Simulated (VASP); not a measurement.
# CrGe4Mo (P4/mmm) in VASP: further runs

The runs below take CrGe4Mo through single point, relaxation of cell and atoms, with PBE.

All numbers are computed with VASP 6.6.1; they aren't measurements. Logs are shortened: lines on timing, memory, paths and dates and some standing lists are left out, and cuts for length are marked.

## Step 1: The cell of the first run

The structure is tetragonal, space group P4/mmm (No. 123). The conventional cell has a = 3.290 Å, b = 3.290 Å, c = 8.170 Å, α = 90.00°, β = 90.00°, γ = 90.00°. Within 3.5 Å of Cr (site symmetry 4/mmm) lie 10 Ge at 2.65 to 2.73 Å and 4 Cr at 3.29 Å. Within 3.6 Å of Ge (site symmetry 4mm) lie 4 Mo at 2.69 Å and 9 Ge at 2.71 to 3.29 Å and 1 Cr at 2.73 Å. Ge (site symmetry 4mm) has 9 Ge at 2.55 to 3.29 Å and 4 Cr at 2.65 Å and 1 Mo at 2.81 Å within 3.4 Å. Mo (site symmetry 4/mmm) has 10 Ge at 2.69 to 2.81 Å and 4 Mo at 3.29 Å within 3.6 Å.

## Step 2: Single point, PBE

INCAR

```
SYSTEM = CrGe4Mo
  ALGO = Normal
  EDIFF = 1E-6
  ENCUT = 520
  GGA = PE
  ISIF = 2
  ISMEAR = 0
  LASPH = .TRUE.
  LCHARG = .FALSE.
  LREAL = .FALSE.
  LWAVE = .FALSE.
  NBANDS = 50
  NELM = 60
  PREC = Accurate
  SIGMA = 0.1
```

KPOINTS

```
k-points
0
G
  12 12 6
  0 0 0
```

POSCAR

```
CrGe4Mo
1.0
    3.2902351050      0.0000000000      0.0000000000
    0.0000000000      3.2902351050      0.0000000000
    0.0000000000      0.0000000000      8.1700602850
Cr Ge Mo
1 4 1
Direct
    0.0000000000      0.0000000000      0.0000000000
    0.0000000000      0.0000000000      0.6661189631
    0.5000000000      0.5000000000      0.1562799507
    0.0000000000      0.0000000000      0.3338810369
    0.5000000000      0.5000000000      0.8437200493
    0.5000000000      0.5000000000      0.5000000000
```

Potentials or basis: VASP PAW PBE potentials, release 64 (Cr_pv, Ge_d, Mo_sv).

Launch:

```sh
$ cat potpaw_PBE.64/Cr_pv/POTCAR potpaw_PBE.64/Ge_d/POTCAR potpaw_PBE.64/Mo_sv/POTCAR > POTCAR
$ mpirun -np 1 vasp_std > vasp.out
```

OUTCAR:

```text
SYSTEM = CrGe4Mo
   EDIFF = 1E-6
   ENCUT = 520
   GGA = PE
   ISIF = 2
   ISMEAR = 0
   LASPH = .TRUE.
   LREAL = .FALSE.
   NELM = 60
   PREC = Accurate

 ion  position               nearest neighbor table
   1  0.000  0.000  0.000-   3 2.65   5 2.65   3 2.65   5 2.65   3 2.65   5 2.65   3 2.65   5 2.65
                             4 2.73   2 2.73
   2  0.000  0.000  0.666-   6 2.69   6 2.69   6 2.69   6 2.69   4 2.71   1 2.73   5 2.74   5 2.74
                             5 2.74   5 2.74
   3  0.500  0.500  0.156-   5 2.55   1 2.65   1 2.65   1 2.65   1 2.65   4 2.74   4 2.74   4 2.74
                             4 2.74   6 2.81
   4  0.000  0.000  0.334-   6 2.69   6 2.69   6 2.69   6 2.69   2 2.71   1 2.73   3 2.74   3 2.74
                             3 2.74   3 2.74
   5  0.500  0.500  0.844-   3 2.55   1 2.65   1 2.65   1 2.65   1 2.65   2 2.74   2 2.74   2 2.74
                             2 2.74   6 2.81
   6  0.500  0.500  0.500-   2 2.69   4 2.69   2 2.69   4 2.69   2 2.69   4 2.69   2 2.69   4 2.69
                             3 2.81   5 2.81

  LATTYP: Found a simple tetragonal cell.
 ALAT       =     3.2902351050
 C/A-ratio  =     2.4831235533

  Lattice vectors:

 A1 = (   3.2902351050,   0.0000000000,   0.0000000000)
 A2 = (   0.0000000000,   3.2902351050,   0.0000000000)
 A3 = (   0.0000000000,   0.0000000000,   8.1700602850)

Analysis of symmetry for initial positions (statically):
=====================================================================
 Subroutine PRICEL returns:
 Original cell was already a primitive cell.

 Routine SETGRP: Setting up the symmetry group for a
 simple tetragonal supercell.

 Subroutine GETGRP returns: Found 16 space group operations
 (whereof 16 operations were pure point group operations)
 out of a pool of 16 trial point group operations.

The static configuration has the point symmetry D_4h.

Analysis of symmetry for dynamics (positions and initial velocities):
=====================================================================
 Subroutine PRICEL returns:
 Original cell was already a primitive cell.

 Routine SETGRP: Setting up the symmetry group for a
 simple tetragonal supercell.

 Subroutine GETGRP returns: Found 16 space group operations
 (whereof 16 operations were pure point group operations)
 out of a pool of 16 trial point group operations.

The dynamic configuration has the point symmetry D_4h.

 Subroutine INISYM returns: Found 16 space group operations
 (whereof 16 operations are pure point group operations),
 and found     1 'primitive' translations

----------------------------------------------------------------------------------------

                                     Primitive cell
[... 106 lines left out ...]
   ISYM   =      2    0-nonsym 1-usesym 2-fastsym
   POTIM  = 0.5000    time-step for ionic-motion
   TEBEG  =    0.0;   TEEND  =   0.0 temperature during run
   PSTRESS=    0.0 pullay stress
   NELECT =      82.0000    total number of electrons
   NUPDOWN=      -1.0000    fix difference up-down
   EMIN   =  10.00;   EMAX   =-10.00  energy-range for DOS
   EFERMI =   0.00;   METHOD = LEGACY
   ISMEAR =     0;   SIGMA  =   0.10  broadening in eV -4-tet -1-fermi 0-gaus
   EFERMI_NEDOS =   21; number of points for ismear=-14 and -15
   IALGO  =     38    algorithm
   IMIX   =      4    mixing-type and parameters
     AMIX     =   0.40;   BMIX     =  1.00
     AMIX_MAG =   1.60;   BMIX_MAG =  1.00
  volume/ion in A,a.u.               =      14.74        99.48
  Fermi-wavevector in a.u.,A,eV,Ry     =   1.596319  3.016606 34.670842  2.548235
  Thomas-Fermi vector in A             =   2.694100
   LORBIT       =      0    0 simple, 1 ext, 2 COOP (PROOUT), +10 PAW based schemes
   GGA     = PE    functional components
   LHFCALC =     F    Hartree Fock is set to
   AEXX    =    0.0000 exact exchange contribution
   IVDW    =     0    specifies the selected vdW correction
   LEPSILON=     F    determine dielectric tensor
   LRPA    =     F    only Hartree local field effects (RPA)
 non-spin polarized calculation
 Gauss-broadening in eV      SIGMA  =   0.10
  energy-cutoff  :      520.00
  volume of cell :       88.45
 maximum number of plane-waves:      2416
   NGX = 13   NGY = 13   NGZ = 31

 number of electron      82.0000018 magnetization

 Free energy of the ion-electron system (eV)
  ---------------------------------------------------
  ext. energy  EPLUGINS =         0.00000000
  ---------------------------------------------------
  free energy    TOTEN  =       -38.70033391 eV

  energy without entropy =      -38.69508743  energy(sigma->0) =      -38.69771067

 E-fermi :   9.8774     XC(G=0): -12.7323

 val. band max:        9.8580682321   @ k =   0.1667   0.0833   0.0000
 cond. band min:       9.8812648110   @ k =   0.0833   0.0000   0.0000
 fundamental gap:      0.0231965790
 Fermi energy:         9.8774369315

 k-point     1 :       0.0000    0.0000    0.0000
  band No.  band energies     occupation
      1     -50.9432      2.00000
      2     -33.0870      2.00000
      3     -33.0870      2.00000
      4     -32.9786      2.00000
      5     -25.0907      2.00000
      6     -25.0052      2.00000
[... 1261 lines left out ...]
     49      13.2871      0.00000
     50      14.0991      0.00000

 [... further k-points ...]

------------------------ aborting loop because EDIFF is reached ----------------------------------------

  FORCE on cell =-STRESS in cart. coord.  units (eV):
  Direction    XX          YY          ZZ          XY          YZ          ZX
  --------------------------------------------------------------------------------------
  -------------------------------------------------------------------------------------
  Total        0.0676312      0.0676312      0.0752450      0.0000000      0.0000000      0.0000000
  in kB        1.2251201      1.2251201      1.3630424      0.0000000      0.0000000      0.0000000
  external PRESSURE =       1.2710942 kB  Pullay stress =       0.0000000 kB

 VOLUME and BASIS-vectors are now :
 -----------------------------------------------------------------------------
  energy-cutoff  :      520.00
  volume of cell :       88.45
      direct lattice vectors                 reciprocal lattice vectors
     3.290235105  0.000000000  0.000000000     0.303929649  0.000000000  0.000000000
     0.000000000  3.290235105  0.000000000     0.000000000  0.303929649  0.000000000
     0.000000000  0.000000000  8.170060285     0.000000000  0.000000000  0.122398118

 POSITION                                       TOTAL-FORCE (eV/Angst)
 -----------------------------------------------------------------------------------
      0.00000      0.00000      0.00000        -0.000000      0.000000      0.000000
      0.00000      0.00000      5.44223         0.000000      0.000000      0.014141
      1.64512      1.64512      1.27682        -0.000000     -0.000000     -0.007570
      0.00000      0.00000      2.72783        -0.000000     -0.000000     -0.014141
      1.64512      1.64512      6.89324        -0.000000      0.000000      0.007570
      1.64512      1.64512      4.08503        -0.000000      0.000000      0.000000
 -----------------------------------------------------------------------------------
    total drift:                                0.000000     -0.000000      0.000000

  FREE ENERGIE OF THE ION-ELECTRON SYSTEM (eV)
  ---------------------------------------------------
  free  energy   TOTEN  =       -38.7003339059 eV

  energy  without entropy=      -38.6950874275  energy(sigma->0) =      -38.69771067
```

OSZICAR:

```text
N       E                     dE             d eps       ncg     rms          rms(c)
DAV:   1     0.103482947630E+04    0.10348E+04   -0.38353E+04 14574   0.451E+03
[... 13 lines left out ...]
DAV:  15    -0.387004005422E+02   -0.18274E-04   -0.10109E-04 15536   0.547E-01    0.674E-02
DAV:  16    -0.387003557265E+02    0.44816E-04   -0.56130E-05 13954   0.304E-01    0.398E-02
DAV:  17    -0.387003420273E+02    0.13699E-04   -0.13693E-05 14410   0.143E-01    0.309E-02
DAV:  18    -0.387003383699E+02    0.36574E-05   -0.74029E-06 11100   0.813E-02    0.233E-02
DAV:  19    -0.387003349173E+02    0.34526E-05   -0.38444E-06  9398   0.953E-02    0.137E-02
DAV:  20    -0.387003336598E+02    0.12575E-05   -0.64498E-06 11496   0.565E-02    0.730E-03
DAV:  21    -0.387003339059E+02   -0.24614E-06   -0.45252E-06  9690   0.172E-02
   1 F= -.38700334E+02 E0= -.38697711E+02  d E =-.524648E-02
```

stdout:

```text
POSCAR found type information on POSCAR CrGeMo
 POSCAR found :  3 types and       6 ions
 scaLAPACK will be used
 LDA part: xc-table for (Slater+PW92), standard interpolation
 POSCAR, INCAR and KPOINTS ok, starting setup
 FFT: planning ... GRIDC
 FFT: planning ... GRID_SOFT
 FFT: planning ... GRID
 WAVECAR not read
 entering main loop
```

Run time: 7.2 min. Hardware: 1 thread of Intel Xeon 8481C, shared host; peak memory 0.5 GiB.

What came out:

```yaml
Free_energy: -38.7003 eV
Pressure: 0.1 GPa
Largest_force: 0.014 eV/Å
Band_gap_on_the_k_mesh: zero (bands 41 and 42 overlap by 0.74 eV)
```

Forces on the atoms (eV/Å):
```
Cr   0.000  0.000  0.000
Ge   0.000  0.000  0.014
Ge   0.000  0.000 -0.008
Ge   0.000  0.000 -0.014
Ge   0.000  0.000  0.008
Mo   0.000  0.000  0.000
```

Levels at points of the mesh, in eV from the Fermi level:
```tsv
k point	band 38	band 39	band 40	band 41	band 42	band 43	band 44	band 45
(0.00, 0.00, 0.00)	-0.39	-0.39	-0.31	-0.31	0.03	0.54	2.48	2.76
(0.50, 0.00, 0.00)	-1.75	-1.56	-0.22	-0.19	0.76	1.82	1.82	2.55
(0.50, 0.50, 0.00)	-2.16	-2.16	-1.34	-1.34	0.77	1.12	1.59	2.01
(0.00, 0.00, 0.50)	-1.29	-1.29	0.03	0.54	0.81	1.18	1.44	1.44
(0.50, 0.00, 0.50)	-1.61	-1.53	-0.14	-0.08	0.80	1.61	2.23	2.35
(0.50, 0.50, 0.50)	-2.27	-2.27	-1.39	-1.39	-0.20	0.12	0.77	2.01
```

Caveat: the run has no spin polarisation.

## Step 3: Relaxation of cell and atoms, PBE

INCAR

```
SYSTEM = CrGe4Mo
PREC = Accurate
ENCUT = 600
EDIFF = 1E-7
ISMEAR = 0
SIGMA = 0.1
LREAL = .False.
LASPH = .True.
NELM = 100
ALGO = Fast
ISIF = 3
LWAVE = .False.
LCHARG = .False.
GGA = PE
IBRION = 2
NSW = 100
EDIFFG = -0.01
```

KPOINTS

```
Automatic mesh
0
Gamma
  12 12 6
  0 0 0
```

POSCAR

```
CrGe4Mo
1.0
    3.2877205656      0.0000000000      0.0000000000
    0.0000000000      3.2877205656      0.0000000000
    0.0000000000      0.0000000000      8.1839770565
Cr Ge Mo
1 4 1
Direct
    0.0000000000      0.0000000000      0.0000000000
    0.0000000000      0.0000000000      0.6660978681
    0.5000000000      0.5000000000      0.1564224988
    0.0000000000      0.0000000000      0.3339021319
    0.5000000000      0.5000000000      0.8435775012
    0.5000000000      0.5000000000      0.5000000000
```

Potentials or basis: VASP PAW PBE potentials, release 64 (Cr_pv, Ge_d, Mo_sv).

Launch:

```sh
$ cat potpaw_PBE.64/Cr_pv/POTCAR potpaw_PBE.64/Ge_d/POTCAR potpaw_PBE.64/Mo_sv/POTCAR > POTCAR
$ mpirun -np 1 vasp_std > vasp.out
```

OUTCAR:

```text
SYSTEM = CrGe4Mo
   PREC = Accurate
   ENCUT = 600
   EDIFF = 1E-7
   ISMEAR = 0
   LREAL = .False.
   LASPH = .True.
   NELM = 100
   ISIF = 3
   GGA = PE
   IBRION = 2
   NSW = 100
   EDIFFG = -0.01

 ion  position               nearest neighbor table
   1  0.000  0.000  0.000-   3 2.65   5 2.65   3 2.65   5 2.65   3 2.65   5 2.65   3 2.65   5 2.65
                             4 2.73   2 2.73
   2  0.000  0.000  0.666-   6 2.69   6 2.69   6 2.69   6 2.69   4 2.72   1 2.73   5 2.74   5 2.74
                             5 2.74   5 2.74
   3  0.500  0.500  0.156-   5 2.56   1 2.65   1 2.65   1 2.65   1 2.65   4 2.74   4 2.74   4 2.74
                             4 2.74   6 2.81
   4  0.000  0.000  0.334-   6 2.69   6 2.69   6 2.69   6 2.69   2 2.72   1 2.73   3 2.74   3 2.74
                             3 2.74   3 2.74
   5  0.500  0.500  0.844-   3 2.56   1 2.65   1 2.65   1 2.65   1 2.65   2 2.74   2 2.74   2 2.74
                             2 2.74   6 2.81
   6  0.500  0.500  0.500-   2 2.69   4 2.69   2 2.69   4 2.69   2 2.69   4 2.69   2 2.69   4 2.69
                             3 2.81   5 2.81

  LATTYP: Found a simple tetragonal cell.
 ALAT       =     3.2877205656
 C/A-ratio  =     2.4892556691

  Lattice vectors:

 A1 = (   3.2877205656,   0.0000000000,   0.0000000000)
 A2 = (   0.0000000000,   3.2877205656,   0.0000000000)
 A3 = (   0.0000000000,   0.0000000000,   8.1839770565)

Analysis of symmetry for initial positions (statically):
=====================================================================
 Subroutine PRICEL returns:
 Original cell was already a primitive cell.

 Routine SETGRP: Setting up the symmetry group for a
 simple tetragonal supercell.

 Subroutine GETGRP returns: Found 16 space group operations
 (whereof 16 operations were pure point group operations)
 out of a pool of 16 trial point group operations.
[... 148 lines left out ...]
   GGA     = PE    functional components
   LHFCALC =     F    Hartree Fock is set to
   AEXX    =    0.0000 exact exchange contribution
   IVDW    =     0    specifies the selected vdW correction
   LEPSILON=     F    determine dielectric tensor
   LRPA    =     F    only Hartree local field effects (RPA)
 conjugate gradient relaxation of ions
 non-spin polarized calculation
 RMM-DIIS sequential band-by-band and
 Gauss-broadening in eV      SIGMA  =   0.10
  energy-cutoff  :      600.00
  volume of cell :       88.46
 maximum number of plane-waves:      2984
 NGX is ok and might be reduce to    28

--------------------------------------- Ionic step        1  -------------------------------------------

 number of electron      81.9999975 magnetization

 Free energy of the ion-electron system (eV)
  ---------------------------------------------------
  ext. energy  EPLUGINS =         0.00000000
  ---------------------------------------------------
  free energy    TOTEN  =       -38.70025285 eV

  energy without entropy =      -38.69490892  energy(sigma->0) =      -38.69758088

------------------------ aborting loop because EDIFF is reached ----------------------------------------

  FORCE on cell =-STRESS in cart. coord.  units (eV):
  Direction    XX          YY          ZZ          XY          YZ          ZX
  --------------------------------------------------------------------------------------
  -------------------------------------------------------------------------------------
  Total        0.1960314      0.1960314     -0.1484626      0.0000000      0.0000000      0.0000000
  in kB        3.5504390      3.5504390     -2.6888927      0.0000000      0.0000000      0.0000000
  external PRESSURE =       1.4706618 kB  Pullay stress =       0.0000000 kB
[... 67 lines left out ...]
--------------------------------------- Ionic step        3  -------------------------------------------

 number of electron      81.9999971 magnetization

 Free energy of the ion-electron system (eV)
  ---------------------------------------------------
  ext. energy  EPLUGINS =         0.00000000
  ---------------------------------------------------
  free energy    TOTEN  =       -38.70063539 eV

  energy without entropy =      -38.69533704  energy(sigma->0) =      -38.69798622

 E-fermi :   9.8553     XC(G=0): -12.7232

 val. band max:        9.8369780639   @ k =   0.1667   0.0833   0.0000
 cond. band min:       9.8596765915   @ k =   0.0833   0.0000   0.0000
 fundamental gap:      0.0226985276
 Fermi energy:         9.8553025383

 k-point     1 :       0.0000    0.0000    0.0000
  band No.  band energies     occupation
      1     -50.9666      2.00000
      2     -33.1101      2.00000
      3     -33.1101      2.00000
      4     -33.0016      2.00000
      5     -25.1137      2.00000
      6     -25.0285      2.00000
[... 1237 lines left out ...]
     48      13.1343      0.00000
     49      13.2749      0.00000

 [... further k-points ...]

------------------------ aborting loop because EDIFF is reached ----------------------------------------

  FORCE on cell =-STRESS in cart. coord.  units (eV):
  Direction    XX          YY          ZZ          XY          YZ          ZX
  --------------------------------------------------------------------------------------
  -------------------------------------------------------------------------------------
  Total       -0.0227182     -0.0227182     -0.0551481      0.0000000      0.0000000      0.0000000
  in kB       -0.4108563     -0.4108563     -0.9973498      0.0000000      0.0000000      0.0000000
  external PRESSURE =      -0.6063541 kB  Pullay stress =       0.0000000 kB
[... 21 lines left out ...]
  FREE ENERGIE OF THE ION-ELECTRON SYSTEM (eV)
  ---------------------------------------------------
  free  energy   TOTEN  =       -38.7006353933 eV

  energy  without entropy=      -38.6953370423  energy(sigma->0) =      -38.69798622

 reached required accuracy - stopping structural energy minimisation
```

OSZICAR:

```text
N       E                     dE             d eps       ncg     rms          rms(c)
DAV:   1     0.110425664651E+04    0.11043E+04   -0.41926E+04 14366   0.503E+03
DAV:   2     0.162001128020E+03   -0.94226E+03   -0.90848E+03 11016   0.113E+03
DAV:   3    -0.254662462348E+02   -0.18747E+03   -0.18053E+03 11329   0.298E+02
[... 39 lines left out ...]
RMM:   5    -0.387006333721E+02    0.25926E-04   -0.60612E-05 12984   0.452E-02    0.127E-02
RMM:   6    -0.387006347094E+02   -0.13373E-05   -0.17923E-05 13295   0.312E-02    0.391E-03
RMM:   7    -0.387006350868E+02   -0.37740E-06   -0.45016E-06 13393   0.125E-02    0.290E-03
RMM:   8    -0.387006352594E+02   -0.17258E-06   -0.10273E-06 10769   0.616E-03    0.180E-03
RMM:   9    -0.387006354153E+02   -0.15591E-06   -0.20634E-07  7496   0.307E-03    0.401E-04
RMM:  10    -0.387006353933E+02    0.21984E-07   -0.70991E-08  6792   0.213E-03
   3 F= -.38700635E+02 E0= -.38697986E+02  d E =-.382544E-03
```

It took 21 min on 1 thread of Oxide Virtual Turin-like, shared host; peak memory 0.59 GiB.

Results:

* Free energy: -38.7006 eV
* Relaxed volume: 14.77 Å³/atom
* Relaxed cell: a = 3.292 Å, b = 3.292 Å, c = 8.177 Å, α = 90.00°, β = 90.00°, γ = 90.00°
* Space group after relaxing (to 0.1 Å): P4/mmm (No. 123)
* Energy gained by relaxing: 0.1 meV/atom
* Ionic steps: 3
* Pressure after relaxing: -0.1 GPa
* Largest force after relaxing: 0.009 eV/Å
* Band gap on the k mesh: zero (bands 41 and 42 overlap by 0.75 eV)

Forces in eV/Å, atoms in the order of the input:
```
Cr   0.000  0.000  0.000
Ge   0.000  0.000  0.009
Ge   0.000  0.000 -0.003
Ge   0.000  0.000 -0.009
Ge   0.000  0.000  0.003
Mo   0.000  0.000  0.000
```

Step by step:
```tsv
step	energy change (eV)	largest force (eV/Å)	pressure (GPa)	volume (Å³)
1	0.0000	0.0473	0.15	88.46
2	-0.0003	0.0126	-0.14	88.63
3	-0.0004	0.0089	-0.06	88.59
```

Final structure:
```cif
data_structure
_symmetry_space_group_name_H-M 'P 1'
_symmetry_Int_Tables_number 1
_cell_length_a 3.2916
_cell_length_b 3.2916
_cell_length_c 8.1766
_cell_angle_alpha 90.000
_cell_angle_beta 90.000
_cell_angle_gamma 90.000
_cell_volume 88.59
loop_
_atom_site_label
_atom_site_type_symbol
_atom_site_fract_x
_atom_site_fract_y
_atom_site_fract_z
_atom_site_occupancy
Cr1 Cr 0.00000 0.00000 0.00000 1
Ge1 Ge 0.00000 0.00000 0.66610 1
Ge2 Ge 0.50000 0.50000 0.15621 1
Ge3 Ge 0.00000 0.00000 0.33390 1
Ge4 Ge 0.50000 0.50000 0.84379 1
Mo1 Mo 0.50000 0.50000 0.50000 1
```

Caveat: the run has no spin polarisation. Spin polarisation is off, so any magnetic state and its effect on volume and gap are missing.

The gap in the log of VASP goes by the Fermi energy; the results here count the filled bands.